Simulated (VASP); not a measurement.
# TiSe2 in VASP: notebook, part 3 of 3

VASP 6.6.1.

## (6) Single point, r2SCAN

This run uses another cell than the first one.

POSCAR reads:

```
TiSe2
1.0
    3.4798920240      0.0000000000      0.0000000000
   -1.7399460120      3.0136748960      0.0000000000
    0.0000000000      0.0000000000     38.1050423530
Se Ti
4 2
Direct
    0.6666666667      0.3333333333      0.3812162300
    0.3333333333      0.6666666667      0.4631729706
    0.6666666667      0.3333333333      0.5368270294
    0.3333333333      0.6666666667      0.6187837700
    0.0000000000      0.0000000000      0.4224484927
    0.0000000000      0.0000000000      0.5775515073
```

INCAR.step1 reads:

```
PREC     = Accurate       # precision mode
ENCUT    = 440            # plane-wave cutoff, eV
ISMEAR   = 0              # smearing method
SIGMA    = 0.05           # smearing width, eV
LREAL    = F              # projectors in reciprocal space
LASPH    = T              # aspherical terms in the spheres
NELM     = 120            # most SCF steps
LDIPOL   = T            
IDIPOL   = 3            
DIPOL    = 0.5 0.5 0.500
NBANDS   = 33             # bands
GGA      = PE             # functional
ALGO     = Normal         # electronic algorithm
EDIFF    = 1E-5           # SCF threshold, eV
LWAVE    = T              # write WAVECAR
LCHARG   = F              # write CHGCAR
GGA_COMPAT= F            
NELMDL   = -8
```

INCAR.step2 reads:

```
PREC     = Accurate       # precision mode
ENCUT    = 440            # plane-wave cutoff, eV
EDIFF    = 1E-6           # SCF threshold, eV
ISMEAR   = 0              # smearing method
SIGMA    = 0.05           # smearing width, eV
LREAL    = F              # projectors in reciprocal space
LASPH    = T              # aspherical terms in the spheres
NELM     = 120            # most SCF steps
ALGO     = Normal         # electronic algorithm
ISIF     = 2              # what is computed and relaxed
LWAVE    = F              # write WAVECAR
LCHARG   = F              # write CHGCAR
LDIPOL   = T            
IDIPOL   = 3            
DIPOL    = 0.5 0.5 0.500
METAGGA  = R2SCAN         # meta-GGA
LMIXTAU  = T            
NBANDS   = 33             # bands
ISTART   = 1            
GGA_COMPAT= F
```

KPOINTS reads:

```
regular mesh
0
Gamma
  12 12 1
```

Potentials or basis: VASP PAW PBE potentials, release 64 (Se, Ti_sv).

The run is started by

```console
$ cat potpaw_PBE.64/Se/POTCAR potpaw_PBE.64/Ti_sv/POTCAR > POTCAR
$ cp INCAR.step1 INCAR
$ mpirun -np 1 vasp_std > vasp.out
$ cp INCAR.step2 INCAR
$ mpirun -np 1 vasp_std > vasp.out
```

OUTCAR:

```text
PREC = Accurate
   ENCUT = 440
   EDIFF = 1E-6
   ISMEAR = 0
   LREAL = F
   LASPH = T
   NELM = 120
   ISIF = 2
   METAGGA = R2SCAN
   ISTART = 1

 ion  position               nearest neighbor table
   1  0.667  0.333  0.381-   5 2.55   5 2.55   5 2.55
   2  0.333  0.667  0.463-   5 2.54   5 2.54   5 2.54
   3  0.667  0.333  0.537-   6 2.54   6 2.54   6 2.54
   4  0.333  0.667  0.619-   6 2.55   6 2.55   6 2.55
   5  0.000  0.000  0.422-   2 2.54   2 2.54   2 2.54   1 2.55   1 2.55   1 2.55
   6  0.000  0.000  0.578-   3 2.54   3 2.54   3 2.54   4 2.55   4 2.55   4 2.55

  LATTYP: Found a hexagonal cell.
 ALAT       =     3.4798920240
 C/A-ratio  =    10.9500645682

  Lattice vectors:

 A1 = (   3.4798920240,   0.0000000000,   0.0000000000)
 A2 = (  -1.7399460120,   3.0136748960,   0.0000000000)
 A3 = (   0.0000000000,   0.0000000000,  38.1050423530)

Analysis of symmetry for initial positions (statically):
=====================================================================
 Subroutine PRICEL returns:
 Original cell was already a primitive cell.

 Routine SETGRP: Setting up the symmetry group for a
 hexagonal supercell.

 Subroutine GETGRP returns: Found 12 space group operations
 (whereof 12 operations were pure point group operations)
 out of a pool of 24 trial point group operations.

The static configuration has the point symmetry D_3d.

Analysis of symmetry for dynamics (positions and initial velocities):
=====================================================================
 Subroutine PRICEL returns:
 Original cell was already a primitive cell.

 Routine SETGRP: Setting up the symmetry group for a
 hexagonal supercell.

 Subroutine GETGRP returns: Found 12 space group operations
 (whereof 12 operations were pure point group operations)
 out of a pool of 24 trial point group operations.

The dynamic configuration has the point symmetry D_3d.

 Subroutine INISYM returns: Found 12 space group operations
 (whereof 12 operations are pure point group operations),
 and found     1 'primitive' translations

----------------------------------------------------------------------------------------

                                     Primitive cell

  volume of cell :     399.6176

  direct lattice vectors                    reciprocal lattice vectors
     3.479892024  0.000000000  0.000000000     0.287365238  0.165910398  0.000000000
    -1.739946012  3.013674896  0.000000000     0.000000000  0.331820795  0.000000000
     0.000000000  0.000000000 38.105042353     0.000000000  0.000000000  0.026243246

  length of vectors
     3.479892024  3.479892025 38.105042353     0.331820795  0.331820795  0.026243246

  position of ions in fractional coordinates (direct lattice)
     0.666666667  0.333333333  0.381216230
     0.333333333  0.666666667  0.463172971
     0.666666667  0.333333333  0.536827029
     0.333333333  0.666666667  0.618783770
     0.000000000  0.000000000  0.422448493
     0.000000000  0.000000000  0.577551507

  ion indices of the primitive-cell ions
   primitive index   ion index
                 1           1
                 2           2
                 3           3
                 4           4
                 5           5
[... 35 lines left out ...]
  0.416667  0.000000  0.000000      6.000000
[... 11 lines left out ...]
  0.333333  0.250000  0.000000     12.000000
  0.333333  0.333333  0.000000      2.000000
   k-points           NKPTS =     19   k-points in BZ     NKDIM =     19   number of bands    NBANDS=     33
   number of dos      NEDOS =    301   number of ions     NIONS =      6
   total plane-waves  NPLWV = 155520
   dimension x,y,z NGX =    24 NGY =   24 NGZ =  270
   dimension x,y,z NGXF=    48 NGYF=   48 NGZF=  540
   ions per type =               4   2
   NGX,Y,Z   is equivalent  to a cutoff of  11.47, 11.47, 11.78 a.u.
   NGXF,Y,Z  is equivalent  to a cutoff of  22.93, 22.93, 23.56 a.u.
 SYSTEM =  unknown system
   PREC   = accura    normal or accurate (medium, high low for compatibility)
   ISTART =      1    job   : 0-new  1-cont  2-samecut
   ICHARG =      0    charge: 1-file 2-atom 10-const
   ISPIN  =      1    spin polarized calculation?
   LNONCOLLINEAR =      F non collinear calculations
   LSORBIT =      F    spin-orbit coupling
   LASPH  =      T    aspherical Exc in radial PAW
   ENCUT  =  440.0 eV  32.34 Ry    5.69 a.u.   5.95  5.95 65.17*2*pi/ulx,y,z
   NELM   =    120;   NELMIN=  2; NELMDL=  0     # of ELM steps
   EDIFF  = 0.1E-05   stopping-criterion for ELM
   LREAL  =      F    real-space projection
   EDIFFG = 0.1E-04   stopping-criterion for IOM
   NSW    =      0    number of steps for IOM
   IBRION =     -1    ionic relax: 0-MD 1-quasi-New 2-CG
   NFREE  =      0    steps in history (QN), initial steepest desc. (CG)
   ISIF   =      2    stress and relaxation
   ISYM   =      2    0-nonsym 1-usesym 2-fastsym
   POTIM  = 0.5000    time-step for ionic-motion
   TEBEG  =    0.0;   TEEND  =   0.0 temperature during run
   PSTRESS=    0.0 pullay stress
   NELECT =      48.0000    total number of electrons
   NUPDOWN=      -1.0000    fix difference up-down
   EMIN   =  10.00;   EMAX   =-10.00  energy-range for DOS
   EFERMI =   0.00;   METHOD = LEGACY
   ISMEAR =     0;   SIGMA  =   0.05  broadening in eV -4-tet -1-fermi 0-gaus
   EFERMI_NEDOS =   21; number of points for ismear=-14 and -15
   IALGO  =     38    algorithm
   IMIX   =      4    mixing-type and parameters
     AMIX     =   0.40;   BMIX     =  1.00
     AMIX_MAG =   1.60;   BMIX_MAG =  1.00
  volume/ion in A,a.u.               =      66.60       449.46
  Fermi-wavevector in a.u.,A,eV,Ry     =   0.807744  1.526415  8.877125  0.652450
  Thomas-Fermi vector in A             =   1.916420
   LORBIT       =      0    0 simple, 1 ext, 2 COOP (PROOUT), +10 PAW based schemes
   METAGGA = R2SCAN    functional components
   LHFCALC =     F    Hartree Fock is set to
   AEXX    =    0.0000 exact exchange contribution
   IVDW    =     0    specifies the selected vdW correction
   LEPSILON=     F    determine dielectric tensor
   LRPA    =     F    only Hartree local field effects (RPA)
 non-spin polarized calculation
 Gauss-broadening in eV      SIGMA  =   0.05
  energy-cutoff  :      440.00
  volume of cell :      399.62
 maximum number of plane-waves:      8454
 NGX is ok and might be reduce to    24

 number of electron      47.9999986 magnetization

 dipolmoment           0.000000      0.000000      0.000000 electrons x Angstroem

 Free energy of the ion-electron system (eV)
  ---------------------------------------------------
  ext. energy  EPLUGINS =         0.00000000
  ---------------------------------------------------
  free energy    TOTEN  =       -90.79806982 eV

  energy without entropy =      -90.79567480  energy(sigma->0) =      -90.79687231

 E-fermi :  -2.1754     XC(G=0):  -3.5571

 val. band max:       -2.1957630469   @ k =   0.0833   0.0000   0.0000
 cond. band min:      -2.1741760581   @ k =   0.4167   0.0000   0.0000
 fundamental gap:      0.0215869887
 Fermi energy:        -2.1754037092

 k-point     1 :       0.0000    0.0000    0.0000
  band No.  band energies     occupation
      1     -62.2417      2.00000
      2     -62.2416      2.00000
      3     -37.4256      2.00000
      4     -37.4255      2.00000
      5     -37.4079      2.00000
      6     -37.4079      2.00000
[... 673 lines left out ...]
     32       0.6646      0.00000
     33       1.1457      0.00000

------------------------ aborting loop because EDIFF is reached ----------------------------------------

 vacuum level on the upper side and lower side of the slab       (xc-potential included)         0.003         0.003

  FORCE on cell =-STRESS in cart. coord.  units (eV):
  Direction    XX          YY          ZZ          XY          YZ          ZX
  --------------------------------------------------------------------------------------
  -------------------------------------------------------------------------------------
  Total        2.5840028      2.5840028      0.0527611      0.0000000     -0.0000000      0.0000000
  in kB       10.3599807     10.3599807      0.2115336      0.0000000     -0.0000000      0.0000000
  external PRESSURE =       6.9771650 kB  Pullay stress =       0.0000000 kB

 VOLUME and BASIS-vectors are now :
 -----------------------------------------------------------------------------
  energy-cutoff  :      440.00
  volume of cell :      399.62
      direct lattice vectors                 reciprocal lattice vectors
     3.479892024  0.000000000  0.000000000     0.287365238  0.165910398  0.000000000
    -1.739946012  3.013674896  0.000000000     0.000000000  0.331820795  0.000000000
     0.000000000  0.000000000 38.105042353     0.000000000  0.000000000  0.026243246

 POSITION                                       TOTAL-FORCE (eV/Angst)
 -----------------------------------------------------------------------------------
      1.73995      1.00456     14.52626         0.000000     -0.000000      0.145172
     -0.00000      2.00912     17.64923        -0.000000     -0.000000     -0.298594
      1.73995      1.00456     20.45582        -0.000000      0.000000      0.298594
     -0.00000      2.00912     23.57878        -0.000000      0.000000     -0.145172
      0.00000      0.00000     16.09742         0.000000      0.000000     -0.112777
      0.00000      0.00000     22.00762         0.000000     -0.000000      0.112777
 -----------------------------------------------------------------------------------
    total drift:                               -0.000000     -0.000000      0.000000

  FREE ENERGIE OF THE ION-ELECTRON SYSTEM (eV)
  ---------------------------------------------------
  free  energy   TOTEN  =       -90.7980698173 eV

  energy  without entropy=      -90.7956747995  energy(sigma->0) =      -90.79687231

 vacuum level on the upper side and lower side of the slab         3.306         3.306
```

Wall time 37 min (1 thread of Oxide Virtual Turin-like, shared host); peak memory 0.49 GiB.

What came out:

```
Free energy            : -90.7981 eV
Largest force          : 0.299 eV/Å
Band gap on the k mesh : zero (bands 24 and 25 overlap by 0.56 eV)
```

Forces on the atoms (eV/Å):
```
Se   0.000  0.000  0.145
Se   0.000  0.000 -0.299
Se   0.000  0.000  0.299
Se   0.000  0.000 -0.145
Ti   0.000  0.000 -0.113
Ti   0.000  0.000  0.113
```

Caveat: the PAW data sets were made with another functional, which shifts forces and pressure a little.

## (7) The runs side by side

```csv
level,cell,cutoff (eV),gap on the mesh (eV),largest force (eV/Å),work function (eV)
PBE+D3(BJ),"a = 3.515, b = 3.515, c = 41.905 Å, angles 90.0, 90.0, 120.0°, 6 atoms, atomic positions A",400,none,0.02,5.38
PBE+D3(BJ),"a = 3.536, b = 3.536, c = 41.937 Å, angles 90.0, 90.0, 120.0°, 6 atoms, atomic positions B",400,none,0.02,5.40
PBE,"a = 3.544, b = 3.544, c = 41.905 Å, angles 90.0, 90.0, 120.0°, 6 atoms, atomic positions C",400,none,0.02,-
r2SCAN+D3(BJ),"a = 3.480, b = 3.480, c = 38.105 Å, angles 90.0, 90.0, 120.0°, 6 atoms, atomic positions D",440,none,0.28,-
r2SCAN,"a = 3.480, b = 3.480, c = 38.105 Å, angles 90.0, 90.0, 120.0°, 6 atoms, atomic positions D",440,none,0.30,-
```

Alike in all rows: task single point; potentials or basis VASP PAW PBE potentials, release 64 (Se, Ti_sv); no spin polarisation; k mesh 12 × 12 × 1; smearing gaussian 0.05 eV.

Caveats: the PAW data sets were made with another functional, which shifts forces and pressure a little (at least some runs).

Total energies depend on the potentials used, so only differences within one code and one set of settings carry meaning.

The gap in the log of VASP goes by the Fermi energy; the results here count the filled bands.